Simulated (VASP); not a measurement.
# Ca26SbO27 (a cell with a defect) in VASP: a series of runs

Ca26SbO27 (a cell with a defect) is run at these levels: PBE; tasks: electric field gradients.

Everything below comes from runs of VASP 6.6.1. Logs are shortened: lines on timing, memory, paths and dates and some standing lists are left out, and cuts for length are marked.

### 1 The cell of the first run

The cell holds a defect, 54 atoms: a = 10.210 Å, b = 10.210 Å, c = 10.210 Å, α = 60.00°, β = 60.00°, γ = 60.00°.

### 2 Electric field gradients, PBE

INCAR reads:

```
PREC = Accurate
ENCUT = 520
EDIFF = 1E-8
ISMEAR = -1
SIGMA = 0.01
LREAL = Auto
LASPH = T
NELM = 80
ALGO = Normal
ISIF = 2
LWAVE = F
LCHARG = F
GGA = PE
LEFG = T
NELECT = 426.0
NBANDS = 246
LUSENCCL = F
```

KPOINTS reads:

```
Automatic mesh
0
Gamma
  2 2 2
```

POSCAR reads:

```
Ca26SbO27
1.0
    0.0000000000      7.2195000000      7.2195000000
    7.2195000000      0.0000000000      7.2195000000
    7.2195000000      7.2195000000      0.0000000000
Sb Ca O
1 26 27
Direct
    0.0000000000      0.0000000000      0.0000000000
    0.0000000000      0.0000000000      0.3333333333
    0.0000000000      0.0000000000      0.6666666667
    0.0000000000      0.3333333333      0.0000000000
    0.0000000000      0.3333333333      0.3333333333
    0.0000000000      0.3333333333      0.6666666667
    0.0000000000      0.6666666667      0.0000000000
    0.0000000000      0.6666666667      0.3333333333
    0.0000000000      0.6666666667      0.6666666667
    0.3333333333      0.0000000000      0.0000000000
    0.3333333333      0.0000000000      0.3333333333
    0.3333333333      0.0000000000      0.6666666667
    0.3333333333      0.3333333333      0.0000000000
    0.3333333333      0.3333333333      0.3333333333
    0.3333333333      0.3333333333      0.6666666667
    0.3333333333      0.6666666667      0.0000000000
    0.3333333333      0.6666666667      0.3333333333
    0.3333333333      0.6666666667      0.6666666667
    0.6666666667      0.0000000000      0.0000000000
    0.6666666667      0.0000000000      0.3333333333
    0.6666666667      0.0000000000      0.6666666667
    0.6666666667      0.3333333333      0.0000000000
    0.6666666667      0.3333333333      0.3333333333
    0.6666666667      0.3333333333      0.6666666667
    0.6666666667      0.6666666667      0.0000000000
    0.6666666667      0.6666666667      0.3333333333
    0.6666666667      0.6666666667      0.6666666667
    0.1666666667      0.1666666667      0.1666666667
    0.1666666667      0.1666666667      0.5000000000
    0.1666666667      0.1666666667      0.8333333333
    0.1666666667      0.5000000000      0.1666666667
    0.1666666667      0.5000000000      0.5000000000
    0.1666666667      0.5000000000      0.8333333333
    0.1666666667      0.8333333333      0.1666666667
    0.1666666667      0.8333333333      0.5000000000
    0.1666666667      0.8333333333      0.8333333333
    0.5000000000      0.1666666667      0.1666666667
    0.5000000000      0.1666666667      0.5000000000
    0.5000000000      0.1666666667      0.8333333333
    0.5000000000      0.5000000000      0.1666666667
    0.5000000000      0.5000000000      0.5000000000
    0.5000000000      0.5000000000      0.8333333333
    0.5000000000      0.8333333333      0.1666666667
    0.5000000000      0.8333333333      0.5000000000
    0.5000000000      0.8333333333      0.8333333333
    0.8333333333      0.1666666667      0.1666666667
    0.8333333333      0.1666666667      0.5000000000
    0.8333333333      0.1666666667      0.8333333333
    0.8333333333      0.5000000000      0.1666666667
    0.8333333333      0.5000000000      0.5000000000
    0.8333333333      0.5000000000      0.8333333333
    0.8333333333      0.8333333333      0.1666666667
    0.8333333333      0.8333333333      0.5000000000
    0.8333333333      0.8333333333      0.8333333333
```

Potentials or basis: VASP PAW PBE potentials, release 64 (Sb, Ca_sv, O).

The run is started by

```
> cat potpaw_PBE.64/Sb/POTCAR potpaw_PBE.64/Ca_sv/POTCAR potpaw_PBE.64/O/POTCAR > POTCAR
> mpirun -np 1 vasp_std > vasp.out
```

OUTCAR:

```text
PREC = Accurate
   ENCUT = 520
   EDIFF = 1E-8
   ISMEAR = -1
   LREAL = Auto
   LASPH = T
   NELM = 80
   ISIF = 2
   GGA = PE
   NELECT = 426.0

 ion  position               nearest neighbor table
   1  0.000  0.000  0.000-  30 2.41  34 2.41  36 2.41  46 2.41  48 2.41  52 2.41  10 3.40  12 3.40
                            16 3.40  19 3.40  20 3.40  22 3.40   2 3.40   3 3.40   4 3.40   6 3.40
   2  0.000  0.000  0.333-  34 2.41  46 2.41  35 2.41  28 2.41  47 2.41  53 2.41   1 3.40
   3  0.000  0.000  0.667-  36 2.41  48 2.41  29 2.41  47 2.41  35 2.41  54 2.41   1 3.40
   4  0.000  0.333  0.000-  30 2.41  46 2.41  33 2.41  28 2.41  49 2.41  51 2.41   1 3.40
   5  0.000  0.333  0.333-  28 2.41  47 2.41  49 2.41  29 2.41  31 2.41  50 2.41
   6  0.000  0.333  0.667-  29 2.41  30 2.41  48 2.41  51 2.41  50 2.41  32 2.41   1 3.40
   7  0.000  0.667  0.000-  36 2.41  52 2.41  31 2.41  49 2.41  33 2.41  54 2.41   1 3.40
   8  0.000  0.667  0.333-  31 2.41  34 2.41  52 2.41  53 2.41  32 2.41  50 2.41   1 3.40
   9  0.000  0.667  0.667-  54 2.41  35 2.41  33 2.41  51 2.41  53 2.41  32 2.41
  10  0.333  0.000  0.000-  30 2.41  34 2.41  28 2.41  39 2.41  43 2.41  45 2.41   1 3.40
  11  0.333  0.000  0.333-  28 2.41  35 2.41  43 2.41  37 2.41  29 2.41  44 2.41
  12  0.333  0.000  0.667-  29 2.41  30 2.41  36 2.41  45 2.41  44 2.41  38 2.41   1 3.40
  13  0.333  0.333  0.000-  28 2.41  33 2.41  39 2.41  37 2.41  31 2.41  42 2.41
  14  0.333  0.333  0.333-  29 2.41  31 2.41  37 2.41  32 2.41  38 2.41  40 2.41
  15  0.333  0.333  0.667-  30 2.41  32 2.41  33 2.41  38 2.41  39 2.41  41 2.41
  16  0.333  0.667  0.000-  31 2.41  34 2.41  36 2.41  45 2.41  42 2.41  40 2.41   1 3.40
  17  0.333  0.667  0.333-  34 2.41  32 2.41  35 2.41  40 2.41  43 2.41  41 2.41
  18  0.333  0.667  0.667-  36 2.41  35 2.41  33 2.41  42 2.41  44 2.41  41 2.41
[... 34 lines left out ...]
  53  0.833  0.833  0.500-  27 2.41  20 2.41   8 2.41   2 2.41  21 2.41   9 2.41
  54  0.833  0.833  0.833-   9 2.41  21 2.41  25 2.41  19 2.41   7 2.41   3 2.41

  LATTYP: Found a face centered cubic cell.
 ALAT       =    14.4390000000

  Lattice vectors:

 A1 = (   0.0000000000,   7.2195000000,   7.2195000000)
 A2 = (   7.2195000000,   0.0000000000,   7.2195000000)
 A3 = (   7.2195000000,   7.2195000000,   0.0000000000)

Analysis of symmetry for initial positions (statically):
=====================================================================
 Subroutine PRICEL returns:
 Original cell was already a primitive cell.

 Routine SETGRP: Setting up the symmetry group for a
 face centered cubic supercell.

 Subroutine GETGRP returns: Found 48 space group operations
 (whereof 48 operations were pure point group operations)
 out of a pool of 48 trial point group operations.

The static configuration has the point symmetry O_h .

Analysis of symmetry for dynamics (positions and initial velocities):
=====================================================================
 Subroutine PRICEL returns:
 Original cell was already a primitive cell.

 Routine SETGRP: Setting up the symmetry group for a
 face centered cubic supercell.

 Subroutine GETGRP returns: Found 48 space group operations
 (whereof 48 operations were pure point group operations)
 out of a pool of 48 trial point group operations.

The dynamic configuration has the point symmetry O_h .

 Subroutine INISYM returns: Found 48 space group operations
 (whereof 48 operations are pure point group operations),
 and found     1 'primitive' translations

----------------------------------------------------------------------------------------

                                     Primitive cell

  volume of cell :     752.5777

  direct lattice vectors                    reciprocal lattice vectors
     0.000000000  7.219500000  7.219500000    -0.069256874  0.069256874  0.069256874
     7.219500000  0.000000000  7.219500000     0.069256874 -0.069256874  0.069256874
     7.219500000  7.219500000  0.000000000     0.069256874  0.069256874 -0.069256874

  length of vectors
    10.209914814 10.209914814 10.209914814     0.119956424  0.119956424  0.119956424

  position of ions in fractional coordinates (direct lattice)
     0.000000000  0.000000000  0.000000000
     0.000000000  0.000000000  0.333333333
     0.000000000  0.000000000  0.666666667
     0.000000000  0.333333333  0.000000000
[... 174 lines left out ...]
   IALGO  =     38    algorithm
   IMIX   =      4    mixing-type and parameters
     AMIX     =   0.40;   BMIX     =  1.00
     AMIX_MAG =   1.60;   BMIX_MAG =  1.00
  volume/ion in A,a.u.               =      13.94        94.05
  Fermi-wavevector in a.u.,A,eV,Ry     =   1.354236  2.559134 24.952462  1.833954
  Thomas-Fermi vector in A             =   2.481424
   LORBIT       =      0    0 simple, 1 ext, 2 COOP (PROOUT), +10 PAW based schemes
   GGA     = PE    functional components
   LHFCALC =     F    Hartree Fock is set to
   AEXX    =    0.0000 exact exchange contribution
   IVDW    =     0    specifies the selected vdW correction
   LEPSILON=     F    determine dielectric tensor
   LRPA    =     F    only Hartree local field effects (RPA)
 non-spin polarized calculation
  energy-cutoff  :      520.00
  volume of cell :      752.58
 maximum number of plane-waves:     20276
 NGX is ok and might be reduce to    80

 number of electron     426.0000004 magnetization

 Free energy of the ion-electron system (eV)
  ---------------------------------------------------
  ext. energy  EPLUGINS =         0.00000000
  ---------------------------------------------------
  free energy    TOTEN  =      -347.72305823 eV

  energy without entropy =     -347.72305823  energy(sigma->0) =     -347.72305823

 E-fermi :   3.3278     XC(G=0): -10.4723

 val. band max:        3.0883452597   @ k =   0.5000   0.0000   0.0000
 cond. band min:       6.2657630609   @ k =   0.5000   0.5000   0.0000
 fundamental gap:      3.1774178012
 Fermi energy:         3.3277710428

 k-point     1 :       0.0000    0.0000    0.0000
  band No.  band energies     occupation
      1     -35.1182      2.00000
      2     -35.0744      2.00000
      3     -35.0744      2.00000
      4     -35.0744      2.00000
      5     -35.0725      2.00000
      6     -35.0725      2.00000
[... 673 lines left out ...]
    224       7.9962      0.00000
    225       8.0023      0.00000
 [bands above 225 left out]

------------------------ aborting loop because EDIFF is reached ----------------------------------------

  FORCE on cell =-STRESS in cart. coord.  units (eV):
  Direction    XX          YY          ZZ          XY          YZ          ZX
  --------------------------------------------------------------------------------------
  -------------------------------------------------------------------------------------
  Total        2.9356342      2.9356342      2.9356342      0.0000000      0.0000000     -0.0000000
  in kB        6.2497287      6.2497287      6.2497287      0.0000000      0.0000000     -0.0000000
  external PRESSURE =       6.2497287 kB  Pullay stress =       0.0000000 kB

 VOLUME and BASIS-vectors are now :
 -----------------------------------------------------------------------------
  energy-cutoff  :      520.00
  volume of cell :      752.58
      direct lattice vectors                 reciprocal lattice vectors
     0.000000000  7.219500000  7.219500000    -0.069256874  0.069256874  0.069256874
     7.219500000  0.000000000  7.219500000     0.069256874 -0.069256874  0.069256874
     7.219500000  7.219500000  0.000000000     0.069256874  0.069256874 -0.069256874

 POSITION                                       TOTAL-FORCE (eV/Angst)
 -----------------------------------------------------------------------------------
      0.00000      0.00000      0.00000        -0.000000      0.000000     -0.000000
      2.40650      2.40650      0.00000         0.337211      0.337211     -0.000000
      4.81300      4.81300      0.00000        -0.337211     -0.337211     -0.000000
      2.40650      0.00000      2.40650         0.337211      0.000000      0.337211
      4.81300      2.40650      2.40650        -0.007390      0.007390      0.007390
      7.21950      4.81300      2.40650        -0.000000     -0.337211      0.337211
[... 46 lines left out ...]
      9.62600      9.62600     12.03250        -0.128589     -0.128589      0.128589
     12.03250     12.03250     12.03250         0.128589      0.128589      0.128589
 -----------------------------------------------------------------------------------
    total drift:                               -0.000000     -0.000000      0.000000

  FREE ENERGIE OF THE ION-ELECTRON SYSTEM (eV)
  ---------------------------------------------------
  free  energy   TOTEN  =      -347.7230582293 eV

  energy  without entropy=     -347.7230582293  energy(sigma->0) =     -347.72305823

 Electric field gradients (V/A^2)
---------------------------------------------------------------------
 ion       V_xx      V_yy      V_zz      V_xy      V_xz      V_yz
---------------------------------------------------------------------
   1       0.000    -0.000     0.000    -0.000    -0.000    -0.000
   2       2.447     2.447    -4.893    -1.153    -0.000    -0.000
   3       2.447     2.447    -4.893    -1.153    -0.000    -0.000
   4       2.447    -4.893     2.447    -0.000    -1.153    -0.000
   5       0.000    -0.000    -0.000    -0.076    -0.076     0.076
   6      -4.892     2.446     2.446    -0.001    -0.001     1.152
[... 46 lines left out ...]
  53      -0.000    -0.000     0.001     0.879    -0.880    -0.880
  54      -0.000    -0.000    -0.000     0.878     0.878     0.878
---------------------------------------------------------------------

 Electric field gradients after diagonalization (V/A^2)
 (convention: |V_zz| > |V_xx| > |V_yy|)
----------------------------------------------------------------------
 ion       V_xx      V_yy      V_zz     asymmetry (V_yy - V_xx)/ V_zz
----------------------------------------------------------------------
   1       0.000     0.000    -0.000       0.000
   2       3.600     1.293    -4.893       0.471
   3       3.600     1.293    -4.893       0.471
   4       3.600     1.293    -4.893       0.471
   5      -0.076    -0.076     0.152       0.003
   6       3.598     1.294    -4.892       0.471
[... 46 lines left out ...]
  53      -0.880    -0.879     1.759       0.000
  54      -0.878    -0.878     1.757       0.000
----------------------------------------------------------------------

           NMR quadrupolar parameters

 Cq : quadrupolar parameter    Cq=e*Q*V_zz/h
 eta: asymmetry parameters     (V_yy - V_xx)/ V_zz
 Q  : nuclear electric quadrupole moment in mb (millibarn)
----------------------------------------------------------------------
 ion       Cq(MHz)       eta       Q (mb)
----------------------------------------------------------------------
   1      -0.000       0.000       1.000
   2      -0.012       0.471       1.000
   3      -0.012       0.471       1.000
   4      -0.012       0.471       1.000
   5       0.000       0.003       1.000
   6      -0.012       0.471       1.000
[... 46 lines left out ...]
  53       0.004       0.000       1.000
  54       0.004       0.000       1.000
----------------------------------------------------------------------
```

It took 4.3 min on 1 × NVIDIA H100 80GB with 1 thread of AMD EPYC 7R13 (Zen 3), shared host; peak memory 1.9 GiB.

Results:

```yaml
Free_energy: -347.7231 eV
Largest_force: 0.477 eV/Å
Largest_electric_field_gradient_by_atom: Sb +0.0; Ca -4.9, +0.2, +8.5 (each value once); O +1.8, +44.2, +2.7, -0.0 (each value once) V/Å²
```

Forces in eV/Å, atoms in the order of the input:
```
Sb   0.000  0.000  0.000
Ca   0.337  0.337  0.000
Ca  -0.337 -0.337  0.000
Ca   0.337  0.000  0.337
Ca  -0.007  0.007  0.007
Ca   0.000 -0.337  0.337
Ca  -0.337  0.000 -0.337
Ca   0.000  0.337 -0.337
Ca   0.007 -0.007 -0.007
Ca   0.000  0.337  0.337
Ca   0.007 -0.007  0.007
Ca  -0.337  0.000  0.337
Ca   0.007  0.007 -0.007
Ca  -0.007 -0.007 -0.007
Ca   0.000  0.000  0.332
Ca  -0.337  0.337  0.000
Ca   0.000  0.332  0.000
Ca  -0.332  0.000  0.000
Ca   0.000 -0.337 -0.337
Ca   0.337  0.000 -0.337
Ca  -0.007  0.007 -0.007
Ca   0.337 -0.337  0.000
Ca   0.332  0.000  0.000
Ca   0.000 -0.332  0.000
Ca  -0.007 -0.007  0.007
Ca   0.000  0.000 -0.332
Ca   0.007  0.007  0.007
O   -0.129 -0.129 -0.129
O    0.129  0.129 -0.129
O    0.000  0.000 -0.469
O    0.129 -0.129  0.129
O    0.000 -0.035 -0.035
O    0.035  0.000 -0.035
O    0.000 -0.469  0.000
O    0.035 -0.035  0.000
O    0.469  0.000  0.000
O   -0.129  0.129  0.129
O   -0.035  0.000 -0.035
O    0.000  0.035 -0.035
O   -0.035 -0.035  0.000
O    0.000  0.000  0.000
O    0.035  0.035  0.000
O    0.000 -0.035  0.035
O    0.035  0.000  0.035
O    0.129 -0.129 -0.129
O   -0.469  0.000  0.000
O   -0.035  0.035  0.000
O    0.000  0.469  0.000
O   -0.035  0.000  0.035
O    0.000  0.035  0.035
O   -0.129  0.129 -0.129
O    0.000  0.000  0.469
O   -0.129 -0.129  0.129
O    0.129  0.129  0.129
```

Levels at points of the mesh, in eV from the Fermi level:
```
           k point  band 210  band 211  band 212  band 213  band 214  band 215  band 216  band 217
(0.00, 0.00, 0.00)     -0.76     -0.76     -0.76     -0.44      3.27      3.27      3.27      3.40
(0.50, 0.00, 0.00)     -1.10     -1.04     -1.04     -0.24      3.11      3.25      3.25      3.79
(0.50, 0.50, 0.00)     -0.97     -0.90     -0.90     -0.30      2.94      3.26      3.28      3.28
```

Electric field gradients, principal values (V/Å²):
```csv
atom,least,middle,greatest (by size)
1 Sb,0.000,0.000,0.000
2 Ca,1.293,3.600,-4.893
3 Ca,1.293,3.600,-4.893
4 Ca,1.293,3.600,-4.893
5 Ca,-0.076,-0.076,0.152
6 Ca,1.294,3.598,-4.892
7 Ca,1.293,3.600,-4.893
8 Ca,1.294,3.598,-4.892
9 Ca,-0.076,-0.076,0.152
10 Ca,1.293,3.600,-4.893
11 Ca,-0.076,-0.076,0.152
12 Ca,1.294,3.598,-4.892
13 Ca,-0.076,-0.076,0.152
14 Ca,-0.075,-0.075,0.151
15 Ca,-4.258,-4.259,8.517
16 Ca,1.294,3.598,-4.892
17 Ca,-4.258,-4.259,8.517
18 Ca,-4.258,-4.259,8.517
19 Ca,1.293,3.600,-4.893
20 Ca,1.294,3.598,-4.892
21 Ca,-0.076,-0.076,0.152
22 Ca,1.294,3.598,-4.892
23 Ca,-4.258,-4.259,8.517
24 Ca,-4.258,-4.259,8.517
25 Ca,-0.076,-0.076,0.152
26 Ca,-4.258,-4.259,8.517
27 Ca,-0.075,-0.075,0.151
28 O,-0.878,-0.878,1.757
29 O,-0.879,-0.880,1.759
30 O,-22.106,-22.107,44.214
31 O,-0.879,-0.880,1.759
32 O,-0.768,-1.963,2.731
33 O,-0.767,-1.961,2.729
34 O,-22.106,-22.107,44.214
35 O,-0.767,-1.961,2.729
36 O,-22.106,-22.107,44.214
37 O,-0.879,-0.880,1.759
38 O,-0.768,-1.963,2.731
39 O,-0.767,-1.961,2.729
40 O,-0.768,-1.963,2.731
41 O,0.002,0.002,-0.003
42 O,-0.768,-1.963,2.731
43 O,-0.767,-1.961,2.729
44 O,-0.768,-1.963,2.731
45 O,-0.879,-0.880,1.759
46 O,-22.106,-22.107,44.214
47 O,-0.767,-1.961,2.729
48 O,-22.106,-22.107,44.214
49 O,-0.767,-1.961,2.729
50 O,-0.768,-1.963,2.731
51 O,-0.879,-0.880,1.759
52 O,-22.106,-22.107,44.214
53 O,-0.879,-0.880,1.759
54 O,-0.878,-0.878,1.757
```

Caveat: the cell carries a net charge on a neutralising background, which shifts energy and pressure; the cell is charged against a uniform background, so pressure and absolute levels hang on convention; without QUAD_EFG the Cq values of the log hold for a quadrupole moment of 1 mb, not for the nuclei; spin-orbit coupling is left out, which moves the levels of the heavy elements.

[end of part 1 of 2]
